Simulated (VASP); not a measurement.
# HfO2 in VASP: further runs

Runs on HfO2. Level: PBE+D3(BJ). Tasks: single point.

Program: VASP 6.6.1. These are calculated values, not measurements. Logs are shortened: lines on timing, memory, paths and dates and some standing lists are left out, and cuts for length are marked.

## Step 1: The cell of the first run

The cell holds a slab with vacuum, 3 atoms: a = 2.860 Å, b = 2.860 Å, c = 32.000 Å, α = 90.00°, β = 90.00°, γ = 120.00°.

## Step 2: Single point, PBE+D3(BJ)

The input, INCAR:

```
SYSTEM = HfO2
PREC     = Accurate       ! precision mode
ENCUT    = 520            ! plane-wave cutoff, eV
EDIFF    = 1E-6           ! SCF threshold, eV
ISMEAR   = 0              ! smearing method
SIGMA    = 0.02           ! smearing width, eV
LREAL    = .False.        ! projectors in reciprocal space
LASPH    = .True.         ! aspherical terms in the spheres
NELM     = 120            ! most SCF steps
ALGO     = Normal         ! electronic algorithm
ISIF     = 2              ! what is computed and relaxed
LWAVE    = .False.        ! write WAVECAR
LCHARG   = .False.        ! write CHGCAR
LDIPOL   = .True.       
IDIPOL   = 3            
DIPOL    = 0.5 0.5 0.500
GGA      = PE             ! functional
IVDW     = 12             ! dispersion correction
NBANDS   = 18             ! bands
GGA_COMPAT= .False.      
NELMDL   = -8
```

The input, KPOINTS:

```
regular mesh
0
Gamma
  12 12 1
  0 0 0
```

The input, POSCAR:

```
HfO2
1.0
    2.8600000000      0.0000000000      0.0000000000
   -1.4300000000      2.4768326548      0.0000000000
    0.0000000000      0.0000000000     32.0000000000
Hf O
1 2
Direct
    0.0000000000      0.0000000000      0.5000000000
    0.3333333333      0.6666666667      0.5326406250
    0.3333333333      0.6666666667      0.4673593750
```

Potentials or basis: VASP PAW PBE potentials, release 64 (Hf_pv, O).

Run with:

```bash
$ cat potpaw_PBE.64/Hf_pv/POTCAR potpaw_PBE.64/O/POTCAR > POTCAR
$ mpirun -np 1 vasp_std > vasp.out
```

OUTCAR:

```text
SYSTEM = HfO2
   PREC = Accurate
   ENCUT = 520
   EDIFF = 1E-6
   ISMEAR = 0
   LREAL = .False.
   LASPH = .True.
   NELM = 120
   ISIF = 2
   GGA = PE
   IVDW = 12
   NELMDL = -8
 IVDW          = 12

 ion  position               nearest neighbor table
   1  0.000  0.000  0.500-   2 1.95   3 1.95   2 1.95   3 1.95   2 1.95   3 1.95
   2  0.333  0.667  0.533-   1 1.95   1 1.95   1 1.95
   3  0.333  0.667  0.467-   1 1.95   1 1.95   1 1.95

  LATTYP: Found a hexagonal cell.
 ALAT       =     2.8600000000
 C/A-ratio  =    11.1888111888

  Lattice vectors:

 A1 = (   2.8600000000,   0.0000000000,   0.0000000000)
 A2 = (  -1.4300000000,   2.4768326548,   0.0000000000)
 A3 = (   0.0000000000,   0.0000000000,  32.0000000000)

Analysis of symmetry for initial positions (statically):
=====================================================================
 Subroutine PRICEL returns:
 Original cell was already a primitive cell.

 Routine SETGRP: Setting up the symmetry group for a
 hexagonal supercell.

 Subroutine GETGRP returns: Found 12 space group operations
 (whereof 12 operations were pure point group operations)
 out of a pool of 24 trial point group operations.

The static configuration has the point symmetry D_3h.

Analysis of symmetry for dynamics (positions and initial velocities):
=====================================================================
 Subroutine PRICEL returns:
 Original cell was already a primitive cell.

 Routine SETGRP: Setting up the symmetry group for a
 hexagonal supercell.

 Subroutine GETGRP returns: Found 12 space group operations
 (whereof 12 operations were pure point group operations)
 out of a pool of 24 trial point group operations.

The dynamic configuration has the point symmetry D_3h.

 Subroutine INISYM returns: Found 12 space group operations
 (whereof 12 operations are pure point group operations),
 and found     1 'primitive' translations

----------------------------------------------------------------------------------------

                                     Primitive cell

  volume of cell :     226.6797

  direct lattice vectors                    reciprocal lattice vectors
     2.860000000  0.000000000  0.000000000     0.349650350  0.201870723  0.000000000
    -1.430000000  2.476832655  0.000000000     0.000000000  0.403741447  0.000000000
     0.000000000  0.000000000 32.000000000     0.000000000  0.000000000  0.031250000

  length of vectors
     2.860000000  2.860000000 32.000000000     0.403741447  0.403741447  0.031250000

  position of ions in fractional coordinates (direct lattice)
     0.000000000  0.000000000  0.500000000
     0.333333333  0.666666667  0.532640625
     0.333333333  0.666666667  0.467359375

  ion indices of the primitive-cell ions
   primitive index   ion index
                 1           1
                 2           2
                 3           3

----------------------------------------------------------------------------------------

 KPOINTS: regular mesh

Automatic generation of k-mesh.
 Grid dimensions read from file:
 generate k-points for:   12   12    1

 Generating k-lattice:

  Cartesian coordinates                     Fractional coordinates (reciprocal lattice)
     0.029137529  0.016822560  0.000000000     0.083333333  0.000000000  0.000000000
     0.000000000  0.033645121  0.000000000     0.000000000  0.083333333  0.000000000
     0.000000000  0.000000000  0.031250000     0.000000000  0.000000000  1.000000000

  Length of vectors
     0.033645121  0.033645121  0.031250000

  Shift w.r.t. Gamma in fractional coordinates (k-lattice)
     0.000000000  0.000000000  0.000000000

 Subroutine IBZKPT returns following result:
 ===========================================

 Found     19 irreducible k-points:

 Following reciprocal coordinates:
            Coordinates               Weight
  0.000000  0.000000  0.000000      1.000000
  0.083333 -0.000000  0.000000      6.000000
  0.166667  0.000000  0.000000      6.000000
  0.250000  0.000000  0.000000      6.000000
  0.333333  0.000000  0.000000      6.000000
  0.416667  0.000000  0.000000      6.000000
[... 11 lines left out ...]
  0.333333  0.250000  0.000000     12.000000
  0.333333  0.333333  0.000000      2.000000
   k-points           NKPTS =     19   k-points in BZ     NKDIM =     19   number of bands    NBANDS=     18
   number of dos      NEDOS =    301   number of ions     NIONS =      3
   total plane-waves  NPLWV = 138240
   dimension x,y,z NGX =    24 NGY =   24 NGZ =  240
   dimension x,y,z NGXF=    48 NGYF=   48 NGZF=  480
   ions per type =               1   2
   NGX,Y,Z   is equivalent  to a cutoff of  13.95, 13.95, 12.47 a.u.
   NGXF,Y,Z  is equivalent  to a cutoff of  27.90, 27.90, 24.94 a.u.
 SYSTEM =  HfO2
   PREC   = accura    normal or accurate (medium, high low for compatibility)
   ISTART =      0    job   : 0-new  1-cont  2-samecut
   ICHARG =      2    charge: 1-file 2-atom 10-const
   ISPIN  =      1    spin polarized calculation?
   LNONCOLLINEAR =      F non collinear calculations
   LSORBIT =      F    spin-orbit coupling
   LASPH  =      T    aspherical Exc in radial PAW
   ENCUT  =  520.0 eV  38.22 Ry    6.18 a.u.   5.32  5.32 59.50*2*pi/ulx,y,z
   NELM   =    120;   NELMIN=  2; NELMDL= -8     # of ELM steps
   EDIFF  = 0.1E-05   stopping-criterion for ELM
   LREAL  =      F    real-space projection
   EDIFFG = 0.1E-04   stopping-criterion for IOM
   NSW    =      0    number of steps for IOM
   IBRION =     -1    ionic relax: 0-MD 1-quasi-New 2-CG
   NFREE  =      0    steps in history (QN), initial steepest desc. (CG)
   ISIF   =      2    stress and relaxation
   ISYM   =      2    0-nonsym 1-usesym 2-fastsym
   POTIM  = 0.5000    time-step for ionic-motion
   TEBEG  =    0.0;   TEEND  =   0.0 temperature during run
   PSTRESS=    0.0 pullay stress
   NELECT =      22.0000    total number of electrons
   NUPDOWN=      -1.0000    fix difference up-down
   EMIN   =  10.00;   EMAX   =-10.00  energy-range for DOS
   EFERMI =   0.00;   METHOD = LEGACY
   ISMEAR =     0;   SIGMA  =   0.02  broadening in eV -4-tet -1-fermi 0-gaus
   EFERMI_NEDOS =   21; number of points for ismear=-14 and -15
   IALGO  =     38    algorithm
   IMIX   =      4    mixing-type and parameters
     AMIX     =   0.40;   BMIX     =  1.00
     AMIX_MAG =   1.60;   BMIX_MAG =  1.00
  volume/ion in A,a.u.               =      75.56       509.90
  Fermi-wavevector in a.u.,A,eV,Ry     =   0.752335  1.421708  7.701014  0.566009
  Thomas-Fermi vector in A             =   1.849523
   LORBIT       =      0    0 simple, 1 ext, 2 COOP (PROOUT), +10 PAW based schemes
   GGA     = PE    functional components
   LHFCALC =     F    Hartree Fock is set to
   AEXX    =    0.0000 exact exchange contribution
   IVDW    =    12    specifies the selected vdW correction
   LEPSILON=     F    determine dielectric tensor
   LRPA    =     F    only Hartree local field effects (RPA)
 non-spin polarized calculation
 Gauss-broadening in eV      SIGMA  =   0.02
  energy-cutoff  :      520.00
  volume of cell :      226.68
 maximum number of plane-waves:      6167
 NGX is ok and might be reduce to    24
   NGX = 11   NGY = 11   NGZ =119

 dipolmoment           0.000000      0.000000      0.000000 electrons x Angstroem

 number of electron      22.0000004 magnetization

 dipolmoment           0.000000      0.000000     -0.000000 electrons x Angstroem

 Free energy of the ion-electron system (eV)
  ---------------------------------------------------
  ext. energy  EPLUGINS =         0.00000000
  ---------------------------------------------------
  free energy    TOTEN  =       -26.12913671 eV

  energy without entropy =      -26.12913671  energy(sigma->0) =      -26.12913671

 E-fermi :  -6.0873     XC(G=0):  -1.9673

 val. band max:       -6.3010646698   @ k =   0.1667   0.1667   0.0000
 cond. band min:      -4.0880326490   @ k =   0.2500   0.2500   0.0000
 fundamental gap:      2.2130320209
 Fermi energy:        -6.0873175231

 k-point     1 :       0.0000    0.0000    0.0000
  band No.  band energies     occupation
      1     -35.8462      2.00000
      2     -34.7580      2.00000
      3     -34.7580      2.00000
      4     -25.5671      2.00000
      5     -21.7950      2.00000
      6     -12.0435      2.00000
[... 10 lines left out ...]
     17       1.7108      0.00000
     18       1.7108      0.00000

 k-point     2 :       0.0833   -0.0000    0.0000
  band No.  band energies     occupation
      1     -35.8028      2.00000
      2     -34.9677      2.00000
      3     -34.7909      2.00000
      4     -25.3518      2.00000
      5     -21.9041      2.00000
      6     -11.9143      2.00000
[... 10 lines left out ...]
     17       1.8234      0.00000
     18       1.8686      0.00000

 k-point     3 :       0.1667    0.0000    0.0000
  band No.  band energies     occupation
      1     -35.6815      2.00000
      2     -35.4938      2.00000
      3     -34.8797      2.00000
      4     -24.8227      2.00000
      5     -22.2026      2.00000
      6     -11.7761      2.00000
[... 10 lines left out ...]
     17       2.1433      0.00000
     18       2.3176      0.00000

 k-point     4 :       0.2500    0.0000    0.0000
  band No.  band energies     occupation
      1     -36.1292      2.00000
      2     -35.5090      2.00000
      3     -34.9983      2.00000
      4     -24.2138      2.00000
      5     -22.6120      2.00000
      6     -11.9909      2.00000
[... 270 lines left out ...]
      4     -23.3903      2.00000
      5     -23.0603      2.00000
      6     -11.6646      2.00000
[... 10 lines left out ...]
     17       5.6801      0.00000
     18       5.7547      0.00000

 k-point    18 :       0.3333    0.2500    0.0000
  band No.  band energies     occupation
      1     -36.9305      2.00000
      2     -35.8856      2.00000
      3     -35.0671      2.00000
      4     -23.5255      2.00000
      5     -22.8490      2.00000
      6     -12.0171      2.00000
[... 10 lines left out ...]
     17       6.7032      0.00000
     18       7.1101      0.00000

 k-point    19 :       0.3333    0.3333    0.0000
  band No.  band energies     occupation
      1     -36.8725      2.00000
      2     -36.0513      2.00000
      3     -35.0409      2.00000
      4     -23.5681      2.00000
      5     -22.7437      2.00000
      6     -12.2165      2.00000
[... 10 lines left out ...]
     17       7.5014      0.00000
     18       7.5839      0.00000

------------------------ aborting loop because EDIFF is reached ----------------------------------------

 vacuum level on the upper side and lower side of the slab       (xc-potential included)        -0.008        -0.008

 Edisp (eV)   -0.41884

 E8    (eV) :    -0.1911

  FORCE on cell =-STRESS in cart. coord.  units (eV):
  Direction    XX          YY          ZZ          XY          YZ          ZX
  --------------------------------------------------------------------------------------
  -------------------------------------------------------------------------------------
  Total      17.21467    17.21467    13.88483     0.00000     0.00000     0.00000
  in kB     121.67365   121.67365    98.13829     0.00000     0.00000     0.00000
  external pressure =      113.83 kB  Pullay stress =        0.00 kB

 VOLUME and BASIS-vectors are now :
 -----------------------------------------------------------------------------
  energy-cutoff  :      520.00
  volume of cell :      226.68
      direct lattice vectors                 reciprocal lattice vectors
     2.860000000  0.000000000  0.000000000     0.349650350  0.201870723  0.000000000
    -1.430000000  2.476832655  0.000000000     0.000000000  0.403741447  0.000000000
     0.000000000  0.000000000 32.000000000     0.000000000  0.000000000  0.031250000

 POSITION                                       TOTAL-FORCE (eV/Angst)
 -----------------------------------------------------------------------------------
      0.00000      0.00000     16.00000         0.000000      0.000000      0.000000
     -0.00000      1.65122     17.04450        -0.000000      0.000000      6.673563
     -0.00000      1.65122     14.95550         0.000000     -0.000000     -6.673563
 -----------------------------------------------------------------------------------
    total drift:                                0.000000     -0.000000     -0.000000

  FREE ENERGIE OF THE ION-ELECTRON SYSTEM (eV)
  ---------------------------------------------------
  free  energy   TOTEN  =       -26.5479785516 eV

  energy  without entropy=      -26.5479785516  energy(sigma->0) =      -26.54797855

 vacuum level on the upper side and lower side of the slab         1.602         1.602
```

It took 3.2 min on 1 thread of Intel Xeon 8481C, shared host; peak memory 0.41 GiB.

Results:

* Free energy: -26.5480 eV
* Largest force: 6.674 eV/Å
* Band gap on the k mesh: 2.21 eV (least direct gap 2.30 eV)
* Dispersion energy per atom: -0.140 eV

Forces on the atoms (eV/Å):
```
Hf   0.000  0.000  0.000
O    0.000  0.000  6.674
O    0.000  0.000 -6.674
```

Caveat: spin-orbit coupling is left out, which moves the levels of the heavy elements.

## Step 3: Single point, PBE+D3(BJ)

The input, INCAR:

```
PREC = Accurate
ENCUT = 520
EDIFF = 1E-6
ISMEAR = 0
SIGMA = 0.02
LREAL = False
LASPH = True
NELM = 120
ALGO = Normal
ISIF = 2
LWAVE = False
LCHARG = False
LDIPOL = True
IDIPOL = 3
DIPOL = 0.5 0.5 0.500
GGA = PE
IVDW = 12
NBANDS = 18
GGA_COMPAT = False
NELMDL = -8
```

The input, KPOINTS:

```
Automatic mesh
0
Gamma
  12 12 1
```

The input, POSCAR:

```
HfO2
1.0
    2.8600000000      0.0000000000      0.0000000000
   -1.4300000000      2.4768326548      0.0000000000
    0.0000000000      0.0000000000     32.0000000000
Hf O
1 2
Direct
    0.0000000000      0.0000000000      0.5000000000
    0.3333333333      0.6666666667      0.5364375000
    0.3333333333      0.6666666667      0.4635625000
```

Potentials or basis: VASP PAW PBE potentials, release 64 (Hf_pv, O).

Run with:

```bash
$ cat potpaw_PBE.64/Hf_pv/POTCAR potpaw_PBE.64/O/POTCAR > POTCAR
$ mpirun -np 1 vasp_std > vasp.out
```

OUTCAR:

```text
PREC = Accurate
   ENCUT = 520
   EDIFF = 1E-6
   ISMEAR = 0
   LREAL = False
   LASPH = True
   NELM = 120
   ISIF = 2
   GGA = PE
   IVDW = 12
   NELMDL = -8
 IVDW          = 12

 ion  position               nearest neighbor table
   1  0.000  0.000  0.500-   2 2.02   3 2.02   2 2.02   3 2.02   2 2.02   3 2.02
   2  0.333  0.667  0.536-   1 2.02   1 2.02   1 2.02
   3  0.333  0.667  0.464-   1 2.02   1 2.02   1 2.02

  LATTYP: Found a hexagonal cell.
 ALAT       =     2.8600000000
 C/A-ratio  =    11.1888111888

  Lattice vectors:

 A1 = (   2.8600000000,   0.0000000000,   0.0000000000)
[... 594 lines left out ...]
  --------------------------------------------------------------------------------------
  -------------------------------------------------------------------------------------
  Total      12.67426    12.67426     3.72417     0.00000     0.00000    -0.00000
  in kB      89.58195    89.58195    26.32252     0.00000     0.00000    -0.00000
  external pressure =       68.50 kB  Pullay stress =        0.00 kB

 VOLUME and BASIS-vectors are now :
 -----------------------------------------------------------------------------
  energy-cutoff  :      520.00
  volume of cell :      226.68
      direct lattice vectors                 reciprocal lattice vectors
     2.860000000  0.000000000  0.000000000     0.349650350  0.201870723  0.000000000
    -1.430000000  2.476832655  0.000000000     0.000000000  0.403741447  0.000000000
     0.000000000  0.000000000 32.000000000     0.000000000  0.000000000  0.031250000

 POSITION                                       TOTAL-FORCE (eV/Angst)
 -----------------------------------------------------------------------------------
      0.00000      0.00000     16.00000        -0.000000      0.000000      0.000000
     -0.00000      1.65122     17.16600         0.000000     -0.000000      1.619674
     -0.00000      1.65122     14.83400         0.000000     -0.000000     -1.619674
 -----------------------------------------------------------------------------------
    total drift:                                0.000000     -0.000000     -0.000000

  FREE ENERGIE OF THE ION-ELECTRON SYSTEM (eV)
  ---------------------------------------------------
  free  energy   TOTEN  =       -27.5153097236 eV

  energy  without entropy=      -27.5153097236  energy(sigma->0) =      -27.51530972

 vacuum level on the upper side and lower side of the slab         1.658         1.658
```

OSZICAR:

```text
N       E                     dE             d eps       ncg     rms          rms(c)
DAV:   1     0.148160426127E+03    0.14816E+03   -0.10615E+04   852   0.913E+02
DAV:   2    -0.156017311725E+02   -0.16376E+03   -0.15429E+03   946   0.216E+02
DAV:   3    -0.316634648561E+02   -0.16062E+02   -0.16005E+02   856   0.733E+01
[... 18 lines left out ...]
DAV:  22    -0.271023240203E+02   -0.18522E-04   -0.36196E-07   834   0.213E-03    0.869E-04
DAV:  23    -0.271023310572E+02   -0.70369E-05   -0.10976E-07   836   0.120E-03    0.898E-04
DAV:  24    -0.271023336744E+02   -0.26172E-05   -0.27305E-08   754   0.583E-04    0.248E-04
DAV:  25    -0.271023350642E+02   -0.13899E-05   -0.27467E-08   722   0.534E-04    0.250E-04
DAV:  26    -0.271023353318E+02   -0.26762E-06   -0.13359E-09   736   0.178E-04
   1 F= -.27515310E+02 E0= -.27515310E+02  d E =-.165781E-44
```

stdout:

```text
POSCAR found type information on POSCAR HfO
 POSCAR found :  2 types and       3 ions
 scaLAPACK will be used
 LDA part: xc-table for (Slater+PW92), standard interpolation
 POSCAR, INCAR and KPOINTS ok, starting setup
 FFT: planning ... GRIDC
 FFT: planning ... GRID_SOFT
 FFT: planning ... GRID
 WAVECAR not read
 entering main loop
```

Run time: 2.1 min. Hardware: 1 thread of Intel Xeon (Emerald Rapids), shared host; peak memory 0.41 GiB.

What came out:

- Free energy: -27.5153 eV
- Largest force: 1.620 eV/Å
- Band gap on the k mesh: 2.39 eV (least direct gap 2.49 eV)
- Dispersion energy per atom: -0.138 eV

Forces on the atoms (eV/Å):
```
Hf   0.000  0.000  0.000
O    0.000  0.000  1.620
O    0.000  0.000 -1.620
```

Caveat: spin-orbit coupling is left out, which moves the levels of the heavy elements.

(Part 1 of 2 ends here.)
